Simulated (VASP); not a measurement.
Runs of VASP 6.6.1 on LaN. The structure is that of space group F-43m (No. 216), or close to it. The cells are those of the table. 

```tsv
task	level	potentials or basis	cell	k mesh	cutoff (eV)	smearing	gap on the mesh (eV)	pressure (GPa)
single point	r2SCAN	VASP PAW PBE potentials, release 64 (La, N)	a = 3.963 Å, angles 60.0°, 2 atoms	8 × 8 × 8	660	gaussian 0.01 eV	1.53	-0.2
dielectric tensor	PBE	VASP PAW PBE potentials, release 64 (La, N)	a = 3.963 Å, angles 60.0°, 2 atoms	6 × 6 × 6	520	gaussian 0.01 eV	1.20	-
relaxation of cell and atoms	PBEsol	VASP PAW PBE potentials, release 64 (La, N)	relaxed from a = 3.969 Å, angles 60.0°, 2 atoms	8 × 8 × 8	600	fermi-dirac 0.02 eV	(b)	0.0
single point	LDA	VASP PAW LDA potentials, release 64 (La, N)	a = 3.893 Å, angles 60.0°, 2 atoms	8 × 8 × 8	600	fermi-dirac 0.02 eV	1.03	0.0
single point	LDA	VASP PAW LDA potentials, release 64 (La, N)	a = 3.963 Å, angles 60.0°, 2 atoms	8 × 8 × 8	600	gaussian 0.01 eV	1.02	(c)
single point	PBEsol	VASP PAW PBE potentials, release 64 (La, N)	a = 3.922 Å, angles 60.0°, 2 atoms	8 × 8 × 8	600	fermi-dirac 0.02 eV	1.08	-0.2
single point	PBE	VASP PAW PBE potentials, release 64 (La, N)	a = 3.963 Å, angles 60.0°, 2 atoms	8 × 8 × 8	600	fermi-dirac 0.02 eV	1.19	(a)
```

Alike in all rows: no spin polarisation.

Question: Fill in the values left out.

Answer: (a) 0.2; (b) 1.09; (c) -4.7.

Caveats: the structure was generated, so it needn't be the stable form of LaN; spin-orbit coupling is left out, which moves the levels of the heavy elements; the PAW data sets were made with another functional, which shifts forces and pressure a little (at least some runs); the cell stands under tension (at least some runs).

A k mesh can miss the band edges, and the runs leave out spin-orbit coupling on La.

Timing: 7 timed runs behind this (inputs of 2 atoms) took 9.7 s to 8.3 min of wall time each (median 31 s), on one MPI rank of Intel Xeon (Emerald Rapids) or Intel Xeon 8481C. Of these: PBEsol single point, 9.7 s; PBE single point, 11 s; LDA single point (2 runs), 16 to 31 s each; PBEsol cell relaxation, 85 s; r2SCAN single point, 3.3 min. Launch command: `mpirun -np 1 vasp_std > vasp.out`. Each time covers all that its run computed. The hosts were shared, so the times are rough.
